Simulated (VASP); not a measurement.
# CdO (Fm-3m) in VASP: a series of runs, part 2 of 2

VASP 6.6.1. Earlier steps stand in the parts before.

**3. Single point, RPBE+D3(BJ)**

This run uses another cell than the first one, of 12.19 Å³/atom.

INCAR

```
PREC     = Accurate       # precision mode
ENCUT    = 600            # plane-wave cutoff, eV
EDIFF    = 1E-6           # SCF threshold, eV
ISMEAR   = -1             # smearing method
SIGMA    = 0.05           # smearing width, eV
LREAL    = F              # projectors in reciprocal space
LASPH    = T              # aspherical terms in the spheres
NELM     = 120            # most SCF steps
ALGO     = Normal         # electronic algorithm
ISIF     = 2              # what is computed and relaxed
LWAVE    = F              # write WAVECAR
LCHARG   = T              # write CHGCAR
GGA      = RP             # functional
IVDW     = 12             # dispersion correction
LELF     = T              # ELF
LVHAR    = T            
NBANDS   = 16             # bands
GGA_COMPAT= F
```

KPOINTS

```
Automatic mesh
0
Gamma
  10 10 10
```

POSCAR

```
CdO
1.0
    0.0000000000      2.3015375624      2.3015375624
    2.3015375624      0.0000000000      2.3015375624
    2.3015375624      2.3015375624      0.0000000000
Cd O
1 1
Direct
    0.0000000000      0.0000000000      0.0000000000
    0.5000000000      0.5000000000      0.5000000000
```

Potentials or basis: VASP PAW PBE potentials, release 64 (Cd, O).

Started as:

```sh
> cat potpaw_PBE.64/Cd/POTCAR potpaw_PBE.64/O/POTCAR > POTCAR
> mpirun -np 1 vasp_std > vasp.out
```

OUTCAR:

```text
PREC = Accurate
   ENCUT = 600
   EDIFF = 1E-6
   ISMEAR = -1
   LREAL = F
   LASPH = T
   NELM = 120
   ISIF = 2
   GGA = RP
   IVDW = 12
 IVDW          = 12

 ion  position               nearest neighbor table
   1  0.000  0.000  0.000-   2 2.30   2 2.30   2 2.30   2 2.30   2 2.30   2 2.30
   2  0.500  0.500  0.500-   1 2.30   1 2.30   1 2.30   1 2.30   1 2.30   1 2.30

  LATTYP: Found a face centered cubic cell.
 ALAT       =     4.6030751248

  Lattice vectors:

 A1 = (   0.0000000000,   2.3015375624,   2.3015375624)
 A2 = (   2.3015375624,   0.0000000000,   2.3015375624)
 A3 = (   2.3015375624,   2.3015375624,   0.0000000000)

Analysis of symmetry for initial positions (statically):
=====================================================================
 Subroutine PRICEL returns:
 Original cell was already a primitive cell.

 Routine SETGRP: Setting up the symmetry group for a
 face centered cubic supercell.

 Subroutine GETGRP returns: Found 48 space group operations
 (whereof 48 operations were pure point group operations)
 out of a pool of 48 trial point group operations.

The static configuration has the point symmetry O_h .

Analysis of symmetry for dynamics (positions and initial velocities):
=====================================================================
 Subroutine PRICEL returns:
 Original cell was already a primitive cell.

 Routine SETGRP: Setting up the symmetry group for a
 face centered cubic supercell.

 Subroutine GETGRP returns: Found 48 space group operations
 (whereof 48 operations were pure point group operations)
 out of a pool of 48 trial point group operations.

The dynamic configuration has the point symmetry O_h .

 Subroutine INISYM returns: Found 48 space group operations
 (whereof 48 operations are pure point group operations),
 and found     1 'primitive' translations

----------------------------------------------------------------------------------------

[... 110 lines left out ...]
   IMIX   =      4    mixing-type and parameters
     AMIX     =   0.40;   BMIX     =  1.00
     AMIX_MAG =   1.60;   BMIX_MAG =  1.00
  volume/ion in A,a.u.               =      12.19        82.27
  Fermi-wavevector in a.u.,A,eV,Ry     =   1.479577  2.795995 29.785172  2.189148
  Thomas-Fermi vector in A             =   2.593718
   LORBIT       =      0    0 simple, 1 ext, 2 COOP (PROOUT), +10 PAW based schemes
   GGA     = RP    functional components
   LHFCALC =     F    Hartree Fock is set to
   AEXX    =    0.0000 exact exchange contribution
   IVDW    =    12    specifies the selected vdW correction
   LEPSILON=     F    determine dielectric tensor
   LRPA    =     F    only Hartree local field effects (RPA)
 non-spin polarized calculation
  energy-cutoff  :      600.00
  volume of cell :       24.38
 maximum number of plane-waves:       869
 NGX is ok and might be reduce to    28
   NGX = 13   NGY = 13   NGZ = 13

 number of electron      18.0000002 magnetization

 Free energy of the ion-electron system (eV)
  ---------------------------------------------------
  ext. energy  EPLUGINS =         0.00000000
  ---------------------------------------------------
  free energy    TOTEN  =        -6.69836602 eV

  energy without entropy =       -6.69784474  energy(sigma->0) =       -6.69810538

 E-fermi :   2.9632     XC(G=0): -11.8606

 val. band max:        2.8046466179   @ k =   0.5000   0.0000   0.0000
 cond. band min:       3.5528164273   @ k =   0.1000   0.0000   0.0000
 fundamental gap:      0.7481698095
 Fermi energy:         2.9631687532

 k-point     1 :       0.0000    0.0000    0.0000
  band No.  band energies     occupation
      1     -15.1240      2.00000
      2      -4.0622      2.00000
      3      -4.0622      2.00000
      4      -4.0622      2.00000
      5      -3.7112      2.00000
      6      -3.7112      2.00000
[... 433 lines left out ...]
      3      -4.2379      2.00000
      4      -3.7483      2.00000
      5      -3.5393      2.00000
      6      -3.3823      2.00000
[... 8 lines left out ...]
     15      27.6260      0.00000
     16      27.8063      0.00000

 [... further k-points ...]

------------------------ aborting loop because EDIFF is reached ----------------------------------------

 Edisp (eV)   -2.69345

 E8    (eV) :    -1.6241

  FORCE on cell =-STRESS in cart. coord.  units (eV):
  Direction    XX          YY          ZZ          XY          YZ          ZX
  --------------------------------------------------------------------------------------
  -------------------------------------------------------------------------------------
  Total      -0.03844    -0.03844    -0.03844     0.00000     0.00000    -0.00000
  in kB      -2.52597    -2.52597    -2.52597     0.00000     0.00000    -0.00000
  external pressure =       -2.53 kB  Pullay stress =        0.00 kB

 VOLUME and BASIS-vectors are now :
 -----------------------------------------------------------------------------
  energy-cutoff  :      600.00
  volume of cell :       24.38
      direct lattice vectors                 reciprocal lattice vectors
     0.000000000  2.301537562  2.301537562    -0.217246074  0.217246074  0.217246074
     2.301537562  0.000000000  2.301537562     0.217246074 -0.217246074  0.217246074
     2.301537562  2.301537562  0.000000000     0.217246074  0.217246074 -0.217246074

 POSITION                                       TOTAL-FORCE (eV/Angst)
 -----------------------------------------------------------------------------------
      0.00000      0.00000      0.00000         0.000000     -0.000000      0.000000
      2.30154      2.30154      2.30154        -0.000000      0.000000     -0.000000
 -----------------------------------------------------------------------------------
    total drift:                                0.000000      0.000000      0.000000

  FREE ENERGIE OF THE ION-ELECTRON SYSTEM (eV)
  ---------------------------------------------------
  free  energy   TOTEN  =        -9.3918162547 eV

  energy  without entropy=       -9.3912949700  energy(sigma->0) =       -9.39155561
```

OSZICAR:

```text
N       E                     dE             d eps       ncg     rms          rms(c)
DAV:   1     0.123294477230E+03    0.12329E+03   -0.11464E+04  1616   0.131E+03
DAV:   2    -0.515592195800E+01   -0.12845E+03   -0.11921E+03  1720   0.308E+02
DAV:   3    -0.849596979083E+01   -0.33400E+01   -0.33341E+01  1784   0.545E+01
DAV:   4    -0.850373902530E+01   -0.77692E-02   -0.77691E-02  1936   0.250E+00
DAV:   5    -0.850376025913E+01   -0.21234E-04   -0.21234E-04  1896   0.119E-01    0.119E+01
DAV:   6    -0.670949059648E+01    0.17943E+01   -0.44771E+00  1936   0.370E+01    0.104E+01
DAV:   7    -0.671048504620E+01   -0.99445E-03   -0.70069E-01  1640   0.811E+00    0.542E+00
DAV:   8    -0.670126029996E+01    0.92247E-02   -0.74578E-02  1576   0.268E+00    0.796E-01
DAV:   9    -0.669811765208E+01    0.31426E-02   -0.88793E-03  1888   0.112E+00    0.940E-02
DAV:  10    -0.669833803783E+01   -0.22039E-03   -0.79360E-04  1688   0.313E-01    0.568E-02
DAV:  11    -0.669836595375E+01   -0.27916E-04   -0.51914E-05  1904   0.782E-02    0.152E-02
DAV:  12    -0.669836602476E+01   -0.71006E-07   -0.65085E-06  1704   0.260E-02
   1 F= -.93918163E+01 E0= -.93915556E+01  d E =-.521285E-03
```

stdout:

```text
POSCAR found type information on POSCAR CdO
 POSCAR found :  2 types and       2 ions
 scaLAPACK will be used
 -----------------------------------------------------------------------------
|                                                                             |
|                                                                             |
|     You enforced a specific xc type in the INCAR file but a different       |
|     I HOPE YOU KNOW WHAT YOU ARE DOING!                                     |
|                                                                             |
 -----------------------------------------------------------------------------

 LDA part: xc-table for (Slater+PW92), standard interpolation
 POSCAR, INCAR and KPOINTS ok, starting setup
 FFT: planning ... GRIDC
 FFT: planning ... GRID_SOFT
 FFT: planning ... GRID
 WAVECAR not read
 entering main loop
```

Run time: 19 s. Hardware: 1 thread of AMD EPYC 9R14 (Zen 4), shared host; peak memory 0.15 GiB.

What came out:

* Free energy: -9.3918 eV
* Pressure: -0.3 GPa
* Band gap on the k mesh: zero (bands 9 and 10 overlap by 0.24 eV)
* Dispersion energy per atom: -1.347 eV

Caveat: semilocal functionals underestimate gaps, so a narrow gap can read as zero; the PAW data sets were made with another functional, which shifts forces and pressure a little.

**4. Single point, RPBE+D3(BJ)**

This run uses another cell than the first one, of 12.45 Å³/atom.

INCAR

```
SYSTEM = CdO
PREC = Accurate
ENCUT = 600
EDIFF = 1E-6
ISMEAR = -1
SIGMA = 0.05
LREAL = .False.
LASPH = .True.
NELM = 120
ALGO = Normal
ISIF = 2
LWAVE = .False.
LCHARG = .False.
GGA = RP
IVDW = 12
NBANDS = 16
GGA_COMPAT = .False.
```

KPOINTS

```
regular mesh
0
Gamma
  10 10 10
  0 0 0
```

POSCAR

```
CdO
1.0
    0.0000000000      2.3177461075      2.3177461075
    2.3177461075      0.0000000000      2.3177461075
    2.3177461075      2.3177461075      0.0000000000
Cd O
1 1
Direct
    0.0000000000      0.0000000000      0.0000000000
    0.5000000000      0.5000000000      0.5000000000
```

Started as:

```sh
> cat potpaw_PBE.64/Cd/POTCAR potpaw_PBE.64/O/POTCAR > POTCAR
> mpirun -np 1 vasp_std > vasp.out
```

Run time: 18 s. Hardware: 1 thread of AMD EPYC 9R14 (Zen 4), shared host; peak memory 0.15 GiB.

The run converged. Its results:

| Item | Value |
| --- | --- |
| Free energy | -9.3867 eV |
| Pressure | -3.7 GPa |
| Band gap on the k mesh | zero (bands 9 and 10 overlap by 0.27 eV) |
| Dispersion energy per atom | -1.309 eV |

Levels at points of the mesh, in eV from the Fermi level:
| k point | band 5 | band 6 | band 7 | band 8 | band 9 | band 10 | band 11 | band 12 | band 13 | band 14 |
| --- | --- | --- | --- | --- | --- | --- | --- | --- | --- | --- |
| (0.00, 0.00, 0.00) | -6.64 | -6.64 | -1.64 | -1.64 | -1.64 | -0.44 | 14.98 | 17.22 | 17.22 | 17.22 |
| (0.50, 0.00, 0.00) | -6.37 | -6.37 | -4.06 | -0.16 | -0.16 | 4.40 | 7.53 | 12.12 | 12.12 | 18.12 |
| (0.50, 0.50, 0.00) | -6.22 | -5.85 | -4.75 | -2.65 | -2.65 | 4.01 | 8.67 | 11.27 | 13.68 | 13.68 |

Caveat: the cell stands under tension; semilocal functionals underestimate gaps, so a narrow gap can read as zero; the PAW data sets were made with another functional, which shifts forces and pressure a little.

**5. Single point, revPBE+D4**

This run uses another cell than the first one, of 12.19 Å³/atom.

INCAR

```
PREC = Accurate ; ENCUT = 600
EDIFF = 1E-6 ; ISMEAR = -1
SIGMA = 0.05 ; LREAL = F
LASPH = T ; NELM = 120
ALGO = Normal ; ISIF = 2
LWAVE = F ; LCHARG = F
GGA = RE ; IVDW = 13
NBANDS = 16 ; GGA_COMPAT = F
```

KPOINTS

```
Automatic mesh
0
Gamma
  10 10 10
```

POSCAR

```
CdO
1.0
    0.0000000000      2.3015375624      2.3015375624
    2.3015375624      0.0000000000      2.3015375624
    2.3015375624      2.3015375624      0.0000000000
Cd O
1 1
Direct
    0.0000000000      0.0000000000      0.0000000000
    0.5000000000      0.5000000000      0.5000000000
```

Started as:

```sh
> cat potpaw_PBE.64/Cd/POTCAR potpaw_PBE.64/O/POTCAR > POTCAR
> mpirun -np 1 vasp_std > vasp.out
```

Wall time 17 s (1 thread of AMD EPYC 9R14 (Zen 4), shared host); peak memory 0.14 GiB.

It converged, with:

| Property | Result |
| --- | --- |
| Free energy | -8.0752 eV |
| Pressure | 14.6 GPa |
| Band gap on the k mesh | zero (bands 9 and 10 overlap by 0.26 eV) |
| Dispersion energy per atom | -0.625 eV |

Levels at points of the mesh, in eV from the Fermi level:
```
           k point  band 7  band 8  band 9  band 10  band 11  band 12
(0.00, 0.00, 0.00)   -1.73   -1.73   -1.73    -0.41    14.97    17.35
(0.50, 0.00, 0.00)   -4.11   -0.16   -0.16     4.37     7.66    12.19
(0.50, 0.50, 0.00)   -4.93   -2.77   -2.77     4.07     8.73    11.33
```

Caveat: the cell stands under pressure; semilocal functionals underestimate gaps, so a narrow gap can read as zero; the PAW data sets were made with another functional, which shifts forces and pressure a little.

**6. Single point, revPBE+D4**

This run uses another cell than the first one, of 12.45 Å³/atom.

INCAR

```
SYSTEM = CdO
  PREC = Accurate
  ENCUT = 600
  EDIFF = 1E-6
  ISMEAR = -1
  SIGMA = 0.05
  LREAL = .False.
  LASPH = .True.
  NELM = 120
  ALGO = Normal
  ISIF = 2
  LWAVE = .False.
  LCHARG = .False.
  GGA = RE
  IVDW = 13
  NBANDS = 16
  GGA_COMPAT = .False.
```

KPOINTS

```
Automatic mesh
0
Gamma
  10 10 10
  0 0 0
```

POSCAR

```
CdO
1.0
    0.0000000000      2.3177461075      2.3177461075
    2.3177461075      0.0000000000      2.3177461075
    2.3177461075      2.3177461075      0.0000000000
Cd O
1 1
Direct
    0.0000000000      0.0000000000      0.0000000000
    0.5000000000      0.5000000000      0.5000000000
```

Potentials or basis: VASP PAW PBE potentials, release 64 (Cd, O).

Started as:

```sh
> cat potpaw_PBE.64/Cd/POTCAR potpaw_PBE.64/O/POTCAR > POTCAR
> mpirun -np 1 vasp_std > vasp.out
```

Run time: 18 s. Hardware: 1 thread of AMD EPYC 9R14 (Zen 4), shared host; peak memory 0.14 GiB.

The run converged. Its results:

```
Free energy                : -8.1173 eV
Pressure                   : 10.7 GPa
Band gap on the k mesh     : zero (bands 9 and 10 overlap by 0.30 eV)
Dispersion energy per atom : -0.613 eV
```

Levels at points of the mesh, in eV from the Fermi level:
| k point | band 6 | band 7 | band 8 | band 9 | band 10 | band 11 | band 12 | band 13 |
| --- | --- | --- | --- | --- | --- | --- | --- | --- |
| (0.00, 0.00, 0.00) | -6.63 | -1.64 | -1.64 | -1.64 | -0.46 | 14.95 | 17.20 | 17.20 |
| (0.50, 0.00, 0.00) | -6.36 | -4.06 | -0.16 | -0.16 | 4.37 | 7.51 | 12.08 | 12.08 |
| (0.50, 0.50, 0.00) | -5.84 | -4.77 | -2.66 | -2.66 | 3.98 | 8.64 | 11.25 | 13.65 |

Caveat: the cell stands under pressure; semilocal functionals underestimate gaps, so a narrow gap can read as zero; the PAW data sets were made with another functional, which shifts forces and pressure a little.

**7. The runs side by side**

```csv
level,cell,k mesh,smearing,gap on the mesh (eV),pressure (GPa)
PBE,"a = 3.323 Å, angles 60.0°, 2 atoms",4 × 4 × 4,fermi-dirac 0.04 eV,none,7.7
RPBE+D3(BJ),"a = 3.255 Å, angles 60.0°, 2 atoms",10 × 10 × 10,fermi-dirac 0.05 eV,none,-0.3
RPBE+D3(BJ),"a = 3.278 Å, angles 60.0°, 2 atoms",10 × 10 × 10,fermi-dirac 0.05 eV,none,-3.7
revPBE+D4,"a = 3.255 Å, angles 60.0°, 2 atoms",10 × 10 × 10,fermi-dirac 0.05 eV,none,14.6
revPBE+D4,"a = 3.278 Å, angles 60.0°, 2 atoms",10 × 10 × 10,fermi-dirac 0.05 eV,none,10.7
```

Alike in all rows: task single point; potentials or basis VASP PAW PBE potentials, release 64 (Cd, O); no spin polarisation; cutoff (eV) 600.

Caveats: some runs use coarse meshes; semilocal functionals underestimate gaps, so a narrow gap can read as zero; the PAW data sets were made with another functional, which shifts forces and pressure a little (at least some runs); the cell stands under pressure (at least some runs); the cell stands under tension (at least some runs).

Total energies depend on the potentials used, so only differences within one code and one set of settings carry meaning.
